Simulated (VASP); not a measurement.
# SnS2 in VASP: a series of runs

The runs below take SnS2 through single point, with PBEsol.

All numbers are computed with VASP 6.6.1; they aren't measurements. Logs are shortened: lines on timing, memory, paths and dates and some standing lists are left out, and cuts for length are marked.

## Step 1: The cell of the first run

The cell holds a slab with vacuum, 3 atoms: a = 3.639 Å, b = 3.639 Å, c = 17.934 Å, α = 90.00°, β = 90.00°, γ = 120.00°.

## Step 2: Single point, PBEsol

Contents of INCAR:

```
ALGO = Normal
EDIFF = 1E-6
ENCUT = 400
GGA = PS
GGA_COMPAT = False
ISIF = 2
ISMEAR = -1
LASPH = True
LCHARG = False
LREAL = False
LWAVE = False
NBANDS = 20
NELM = 120
NELMDL = -8
PREC = Accurate
SIGMA = 0.02
```

Contents of KPOINTS:

```
k-points
0
Gamma
  10 10 1
```

Contents of POSCAR:

```
SnS2
1.0
    3.6390000000      0.0000000000      0.0000000000
   -1.8195000000      3.1514664444      0.0000000000
    0.0000000000      0.0000000000     17.9340000000
Sn S
1 2
Direct
    0.0000000000      0.0000000000      0.5000000000
    0.6666666700      0.3333333300      0.4182000700
    0.3333333300      0.6666666700      0.5823575301
```

Potentials or basis: VASP PAW PBE potentials, release 64 (Sn_d, S).

Run with:

```sh
$ cat potpaw_PBE.64/Sn_d/POTCAR potpaw_PBE.64/S/POTCAR > POTCAR
$ mpirun -np 1 vasp_std > vasp.out
```

OUTCAR:

```text
EDIFF = 1E-6
   ENCUT = 400
   GGA = PS
   ISIF = 2
   ISMEAR = -1
   LASPH = True
   LREAL = False
   NELM = 120
   NELMDL = -8
   PREC = Accurate

 ion  position               nearest neighbor table
   1  0.000  0.000  0.500-   2 2.56   2 2.56   2 2.56   3 2.57   3 2.57   3 2.57
   2  0.667  0.333  0.418-   1 2.56   1 2.56   1 2.56
   3  0.333  0.667  0.582-   1 2.57   1 2.57   1 2.57

  LATTYP: Found a hexagonal cell.
 ALAT       =     3.6390000000
 C/A-ratio  =     4.9282769992

  Lattice vectors:

 A1 = (   3.6390000000,   0.0000000000,   0.0000000000)
 A2 = (  -1.8195000000,   3.1514664444,   0.0000000000)
 A3 = (   0.0000000000,   0.0000000000,  17.9340000000)

Analysis of symmetry for initial positions (statically):
=====================================================================
 Subroutine PRICEL returns:
 Original cell was already a primitive cell.

 Routine SETGRP: Setting up the symmetry group for a
 hexagonal supercell.

 Subroutine GETGRP returns: Found  6 space group operations
 (whereof  6 operations were pure point group operations)
 out of a pool of 24 trial point group operations.

The static configuration has the point symmetry C_3v.

Analysis of symmetry for dynamics (positions and initial velocities):
=====================================================================
 Subroutine PRICEL returns:
 Original cell was already a primitive cell.

 Routine SETGRP: Setting up the symmetry group for a
 hexagonal supercell.

 Subroutine GETGRP returns: Found  6 space group operations
 (whereof  6 operations were pure point group operations)
 out of a pool of 24 trial point group operations.

The dynamic configuration has the point symmetry C_3v.

 Subroutine INISYM returns: Found  6 space group operations
 (whereof  6 operations are pure point group operations),
 and found     1 'primitive' translations

----------------------------------------------------------------------------------------

                                     Primitive cell

  volume of cell :     205.6705

  direct lattice vectors                    reciprocal lattice vectors
     3.639000000  0.000000000  0.000000000     0.274800769  0.158656298  0.000000000
    -1.819500000  3.151466444  0.000000000     0.000000000  0.317312596  0.000000000
     0.000000000  0.000000000 17.934000000     0.000000000  0.000000000  0.055760009

  length of vectors
     3.639000000  3.639000000 17.934000000     0.317312596  0.317312596  0.055760009

  position of ions in fractional coordinates (direct lattice)
     0.000000000  0.000000000  0.500000000
     0.666666670  0.333333330  0.418200070
     0.333333330  0.666666670  0.582357530

  ion indices of the primitive-cell ions
   primitive index   ion index
                 1           1
                 2           2
                 3           3

----------------------------------------------------------------------------------------

 KPOINTS: k-points

Automatic generation of k-mesh.
 Grid dimensions read from file:
 generate k-points for:   10   10    1

 Generating k-lattice:

  Cartesian coordinates                     Fractional coordinates (reciprocal lattice)
     0.027480077  0.015865630  0.000000000     0.100000000 -0.000000000  0.000000000
     0.000000000  0.031731260  0.000000000     0.000000000  0.100000000  0.000000000
     0.000000000  0.000000000  0.055760009     0.000000000  0.000000000  1.000000000

  Length of vectors
     0.031731260  0.031731260  0.055760009

  Shift w.r.t. Gamma in fractional coordinates (k-lattice)
     0.000000000  0.000000000  0.000000000

 Subroutine IBZKPT returns following result:
 ===========================================

 Found     14 irreducible k-points:

 Following reciprocal coordinates:
            Coordinates               Weight
  0.000000  0.000000  0.000000      1.000000
  0.100000  0.000000  0.000000      6.000000
  0.200000  0.000000  0.000000      6.000000
  0.300000  0.000000  0.000000      6.000000
  0.400000  0.000000  0.000000      6.000000
  0.500000  0.000000  0.000000      3.000000
  0.100000  0.100000  0.000000      6.000000
  0.200000  0.100000  0.000000     12.000000
  0.300000  0.100000  0.000000     12.000000
  0.400000  0.100000  0.000000     12.000000
  0.200000  0.200000  0.000000      6.000000
  0.300000  0.200000  0.000000     12.000000
  0.400000  0.200000  0.000000      6.000000
  0.300000  0.300000  0.000000      6.000000
   k-points           NKPTS =     14   k-points in BZ     NKDIM =     14   number of bands    NBANDS=     20
   number of dos      NEDOS =    301   number of ions     NIONS =      3
   total plane-waves  NPLWV =  69120
   dimension x,y,z NGX =    24 NGY =   24 NGZ =  120
   dimension x,y,z NGXF=    48 NGYF=   48 NGZF=  240
   ions per type =               1   2
   NGX,Y,Z   is equivalent  to a cutoff of  10.96, 10.96, 11.12 a.u.
   NGXF,Y,Z  is equivalent  to a cutoff of  21.93, 21.93, 22.25 a.u.
 SYSTEM =  unknown system
   PREC   = accura    normal or accurate (medium, high low for compatibility)
   ISTART =      0    job   : 0-new  1-cont  2-samecut
   ICHARG =      2    charge: 1-file 2-atom 10-const
   ISPIN  =      1    spin polarized calculation?
   LNONCOLLINEAR =      F non collinear calculations
   LSORBIT =      F    spin-orbit coupling
   LASPH  =      T    aspherical Exc in radial PAW
   ENCUT  =  400.0 eV  29.40 Ry    5.42 a.u.   5.93  5.93 29.25*2*pi/ulx,y,z
   NELM   =    120;   NELMIN=  2; NELMDL= -8     # of ELM steps
   EDIFF  = 0.1E-05   stopping-criterion for ELM
   LREAL  =      F    real-space projection
[... 7 lines left out ...]
   TEBEG  =    0.0;   TEEND  =   0.0 temperature during run
   PSTRESS=    0.0 pullay stress
   NELECT =      26.0000    total number of electrons
   NUPDOWN=      -1.0000    fix difference up-down
   EMIN   =  10.00;   EMAX   =-10.00  energy-range for DOS
   EFERMI =   0.00;   METHOD = LEGACY
   ISMEAR =    -1;   SIGMA  =   0.02  broadening in eV -4-tet -1-fermi 0-gaus
   EFERMI_NEDOS =   21; number of points for ismear=-14 and -15
   IALGO  =     38    algorithm
   IMIX   =      4    mixing-type and parameters
     AMIX     =   0.40;   BMIX     =  1.00
     AMIX_MAG =   1.60;   BMIX_MAG =  1.00
  volume/ion in A,a.u.               =      68.56       462.64
  Fermi-wavevector in a.u.,A,eV,Ry     =   0.821628  1.552652  9.184923  0.675073
  Thomas-Fermi vector in A             =   1.932821
   LORBIT       =      0    0 simple, 1 ext, 2 COOP (PROOUT), +10 PAW based schemes
   GGA     = PS    functional components
   LHFCALC =     F    Hartree Fock is set to
   AEXX    =    0.0000 exact exchange contribution
   IVDW    =     0    specifies the selected vdW correction
   LEPSILON=     F    determine dielectric tensor
   LRPA    =     F    only Hartree local field effects (RPA)
 non-spin polarized calculation
  energy-cutoff  :      400.00
  volume of cell :      205.67
 maximum number of plane-waves:      3764
 NGX is ok and might be reduce to    24

 number of electron      25.9999998 magnetization

 Free energy of the ion-electron system (eV)
  ---------------------------------------------------
  ext. energy  EPLUGINS =         0.00000000
  ---------------------------------------------------
  free energy    TOTEN  =       -14.24151671 eV

  energy without entropy =      -14.24151671  energy(sigma->0) =      -14.24151671

 E-fermi :  -2.5344     XC(G=0):  -3.7198

 val. band max:       -3.0406819020   @ k =   0.1000   0.0000   0.0000
 cond. band min:      -1.4908019346   @ k =   0.5000   0.0000   0.0000
 fundamental gap:      1.5498799674
 Fermi energy:        -2.5344361880

 k-point     1 :       0.0000    0.0000    0.0000
  band No.  band energies     occupation
      1     -23.7262      2.00000
      2     -23.7262      2.00000
      3     -23.6803      2.00000
      4     -23.6517      2.00000
      5     -23.6517      2.00000
      6     -16.6282      2.00000
[... 12 lines left out ...]
     19       3.4732      0.00000
     20       4.4129      0.00000

 k-point     2 :       0.1000    0.0000    0.0000
  band No.  band energies     occupation
      1     -23.7327      2.00000
      2     -23.7198      2.00000
      3     -23.6755      2.00000
      4     -23.6561      2.00000
      5     -23.6513      2.00000
      6     -16.5143      2.00000
[... 12 lines left out ...]
     19       3.5953      0.00000
     20       4.6226      0.00000

 k-point     3 :       0.2000    0.0000    0.0000
  band No.  band energies     occupation
      1     -23.7521      2.00000
      2     -23.7054      2.00000
      3     -23.6706      2.00000
      4     -23.6575      2.00000
      5     -23.6480      2.00000
      6     -16.1808      2.00000
[... 12 lines left out ...]
     19       4.1689      0.00000
     20       4.7239      0.00000

 k-point     4 :       0.3000    0.0000    0.0000
  band No.  band energies     occupation
      1     -23.7785      2.00000
      2     -23.6945      2.00000
      3     -23.6813      2.00000
      4     -23.6399      2.00000
      5     -23.6368      2.00000
      6     -15.6620      2.00000
[... 12 lines left out ...]
     19       4.5922      0.00000
     20       5.0379      0.00000

 k-point     5 :       0.4000    0.0000    0.0000
  band No.  band energies     occupation
      1     -23.8007      2.00000
      2     -23.6912      2.00000
      3     -23.6899      2.00000
      4     -23.6248      2.00000
      5     -23.6220      2.00000
      6     -15.0573      2.00000
[... 12 lines left out ...]
     19       5.4284      0.00000
     20       6.0043      0.00000
[... 123 lines left out ...]
      6     -15.3695      2.00000
[... 12 lines left out ...]
     19       4.9055      0.00000
     20       5.3283      0.00000

 k-point    12 :       0.3000    0.2000    0.0000
  band No.  band energies     occupation
      1     -23.7793      2.00000
      2     -23.7145      2.00000
      3     -23.6742      2.00000
      4     -23.6431      2.00000
      5     -23.6180      2.00000
      6     -14.8033      2.00000
[... 12 lines left out ...]
     19       5.6701      0.00000
     20       6.0689      0.00000

 k-point    13 :       0.4000    0.2000    0.0000
  band No.  band energies     occupation
      1     -23.7820      2.00000
      2     -23.7172      2.00000
      3     -23.6752      2.00000
      4     -23.6320      2.00000
      5     -23.6223      2.00000
      6     -14.4525      2.00000
[... 12 lines left out ...]
     19       6.5600      0.00000
     20       6.6280      0.00000

 k-point    14 :       0.3000    0.3000    0.0000
  band No.  band energies     occupation
      1     -23.7635      2.00000
      2     -23.7356      2.00000
      3     -23.6606      2.00000
      4     -23.6459      2.00000
      5     -23.6234      2.00000
      6     -14.3462      2.00000
[... 12 lines left out ...]
     19       5.7894      0.00000
     20       6.3623      0.00000

------------------------ aborting loop because EDIFF is reached ----------------------------------------

  FORCE on cell =-STRESS in cart. coord.  units (eV):
  Direction    XX          YY          ZZ          XY          YZ          ZX
  --------------------------------------------------------------------------------------
  -------------------------------------------------------------------------------------
  Total        0.1651045      0.1651045      0.1333068      0.0000000      0.0000000      0.0000000
  in kB        1.2861677      1.2861677      1.0384631      0.0000000      0.0000000      0.0000000
  external PRESSURE =       1.2035995 kB  Pullay stress =       0.0000000 kB

 VOLUME and BASIS-vectors are now :
 -----------------------------------------------------------------------------
  energy-cutoff  :      400.00
  volume of cell :      205.67
      direct lattice vectors                 reciprocal lattice vectors
     3.639000000  0.000000000  0.000000000     0.274800769  0.158656298  0.000000000
    -1.819500000  3.151466444  0.000000000     0.000000000  0.317312596  0.000000000
     0.000000000  0.000000000 17.934000000     0.000000000  0.000000000  0.055760009

 POSITION                                       TOTAL-FORCE (eV/Angst)
 -----------------------------------------------------------------------------------
      0.00000      0.00000      8.96700        -0.000000     -0.000000      0.097375
      1.81950      1.05049      7.50000        -0.000000      0.000000     -0.102921
     -0.00000      2.10098     10.44400         0.000000      0.000000      0.005545
 -----------------------------------------------------------------------------------
    total drift:                               -0.000000     -0.000000      0.000057

  FREE ENERGIE OF THE ION-ELECTRON SYSTEM (eV)
  ---------------------------------------------------
  free  energy   TOTEN  =       -14.2415167113 eV

  energy  without entropy=      -14.2415167113  energy(sigma->0) =      -14.24151671
```

It took 66 s on 1 thread of Intel Xeon (Emerald Rapids), shared host; peak memory 0.25 GiB.

Results:

- Free energy: -14.2415 eV
- Largest force: 0.103 eV/Å
- Band gap on the k mesh: 1.55 eV (least direct gap 1.81 eV)

Forces in eV/Å, atoms in the order of the input:
```
Sn   0.000  0.000  0.097
S    0.000  0.000 -0.103
S    0.000  0.000  0.006
```

Levels at points of the mesh, in eV from the valence-band top:
| k point | band 9 | band 10 | band 11 | band 12 | band 13 | band 14 | band 15 | band 16 | band 17 | band 18 |
| --- | --- | --- | --- | --- | --- | --- | --- | --- | --- | --- |
| (0.00, 0.00, 0.00) | -0.91 | -0.49 | -0.49 | -0.08 | -0.08 | 2.52 | 3.77 | 5.44 | 5.44 | 6.37 |
| (0.50, 0.00, 0.00) | -4.48 | -2.30 | -2.11 | -0.54 | -0.26 | 1.55 | 4.72 | 6.21 | 6.35 | 6.69 |

Caveat: there is no dipole correction, which matters where the two faces differ; the PAW data sets were made with another functional, which shifts forces and pressure a little; spin-orbit coupling is left out, which moves the levels of the heavy elements.

## Step 3: Single point, PBEsol

Contents of INCAR:

```
SYSTEM = SnS2
PREC = Accurate
ENCUT = 400
EDIFF = 1E-6
ISMEAR = -1
SIGMA = 0.02
LREAL = .FALSE.
LASPH = .TRUE.
NELM = 120
ALGO = Normal
ISIF = 2
LWAVE = .FALSE.
LCHARG = .FALSE.
GGA = PS
NBANDS = 20
GGA_COMPAT = .FALSE.
NELMDL = -8
```

Contents of KPOINTS:

```
Automatic mesh
0
G
  10 10 1
  0 0 0
```

Changes to POSCAR since step 2:

```diff
@@ -10,2 +10,2 @@
     0.6666666700      0.3333333300      0.4182000700
-    0.3333333300      0.6666666700      0.5823575301
+    0.3333333300      0.6666666700      0.5812423299
```

Potentials or basis: VASP PAW PBE potentials, release 64 (Sn_d, S).

Run with:

```sh
$ cat potpaw_PBE.64/Sn_d/POTCAR potpaw_PBE.64/S/POTCAR > POTCAR
$ mpirun -np 1 vasp_std > vasp.out
```

It took 34 s on 1 thread of Intel Xeon 8481C, shared host; peak memory 0.25 GiB.

The run converged. Its results:

| Quantity | Value |
| --- | --- |
| Free energy | -14.2393 eV |
| Largest force | 0.216 eV/Å |
| Band gap on the k mesh | 1.58 eV (least direct gap 1.84 eV) |

Forces in eV/Å, atoms in the order of the input:
```
Sn   0.000  0.000 -0.098
S    0.000  0.000 -0.118
S    0.000  0.000  0.216
```

Levels at points of the mesh, in eV from the valence-band top:
```tsv
k point	band 10	band 11	band 12	band 13	band 14	band 15	band 16	band 17
(0.00, 0.00, 0.00)	-0.50	-0.50	-0.09	-0.09	2.55	3.77	5.45	5.45
(0.50, 0.00, 0.00)	-2.33	-2.09	-0.51	-0.25	1.58	4.74	6.25	6.42
```

Caveat: there is no dipole correction, which matters where the two faces differ; the PAW data sets were made with another functional, which shifts forces and pressure a little; spin-orbit coupling is left out, which moves the levels of the heavy elements.
